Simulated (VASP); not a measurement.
Input of a VASP 6.6.1 run:

The input INCAR:

```
PREC     = Accurate       # precision mode
ENCUT    = 520            # plane-wave cutoff, eV
EDIFF    = 1E-7           # SCF threshold, eV
ISMEAR   = -1             # smearing method
SIGMA    = 0.05           # smearing width, eV
LREAL    = False          # projectors in reciprocal space
LASPH    = True           # aspherical terms in the spheres
NELM     = 60             # most SCF steps
ALGO     = Fast           # electronic algorithm
ISIF     = 2              # what is computed and relaxed
LWAVE    = False          # write WAVECAR
LCHARG   = False          # write CHGCAR
GGA      = PS             # functional
NBANDS   = 18             # bands
```

File KPOINTS:

```
Automatic mesh
0
Gamma
  9 9 9
```

The input POSCAR:

```
Al3Au
1.0
   -1.9569471404      1.9569471404      3.9057127381
    1.9569471404     -1.9569471404      3.9057127381
    1.9569471404      1.9569471404     -3.9057127381
Au Al
1 3
Direct
    0.0000000000      0.0000000000      0.0000000000
    0.5000000000      0.5000000000      0.0000000000
    0.2500000000      0.7500000000      0.5000000000
    0.7500000000      0.2500000000      0.5000000000
```

Potentials or basis: VASP PAW PBE potentials, release 64 (Au, Al).

The run is started by

```sh
$ cat potpaw_PBE.64/Au/POTCAR potpaw_PBE.64/Al/POTCAR > POTCAR
$ mpirun -np 1 vasp_std > vasp.out
```

Problem. Predict the pressure.

Solution. 9.9 GPa.

Problem. Predict the band gap on the k mesh.

Solution. Zero (bands 10 and 11 overlap by 3.09 eV).

Caveat: the cell stands under pressure; the PAW data sets were made with another functional, which shifts forces and pressure a little; spin-orbit coupling is left out, which moves the levels of the heavy elements.

Timing: the PBEsol single point behind this (4 atoms in its input) needed 54 s of wall time on one MPI rank of Intel Xeon 6975P-C (Granite Rapids). The host was shared with other jobs.
